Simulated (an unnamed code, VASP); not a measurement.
# One calculation of In3Se, two programs

```
In Se
1.0
     5.27684    0.00000    0.00000
     0.00000    5.27684    0.00000
     0.00000    0.00000    3.73073
In Se
3 1
Direct
  0.00000 0.50000 0.50000
  0.50000 0.00000 0.50000
  0.50000 0.50000 0.00000
  0.00000 0.00000 0.00000
```

Alike in both runs: task single point; functional PBE; dispersion D3(BJ); k mesh 12 × 12 × 12; occupations gaussian, width 0.15 eV; no spin polarisation.

|  | VASP | unnamed code |
| --- | --- | --- |
| version | VASP 6.6.1 | unnamed code |
| potentials or method | VASP PAW PBE potentials, release 64 (In_d, Se) | scalar-relativistic, plane waves, PAW |
| plane-wave cutoff (eV) | 520 | 420 |
| valence electrons in the cell | 45 | 55 |

```csv
,VASP,unnamed code,unnamed code less VASP
gap on the k mesh at the Fermi level (eV),none,none,-
pressure (GPa),-1.3,-1.3,0.00
"traceless stress, the component that is largest in VASP (GPa)",1.47,1.47,+0.001
```

A gap of «none» marks a metal or a gap that the smearing closes. VASP's potentials hold 45 valence electrons a cell and the unnamed code's 55, so a difference there can come from the potentials and not from the codes.

Run times:

- unnamed code: 40 s of wall time on 1 thread of an Arm Neoverse V1, started by `dft run input.yaml --threads 1 --pin off --max-ram 2560MiB --backend cpu --events-out ev --progress --plain --runs-dir out`.

Each time is that of a single run on a shared host, so it is rough. A run may also have computed things that aren't shown. The unnamed code was a development build.
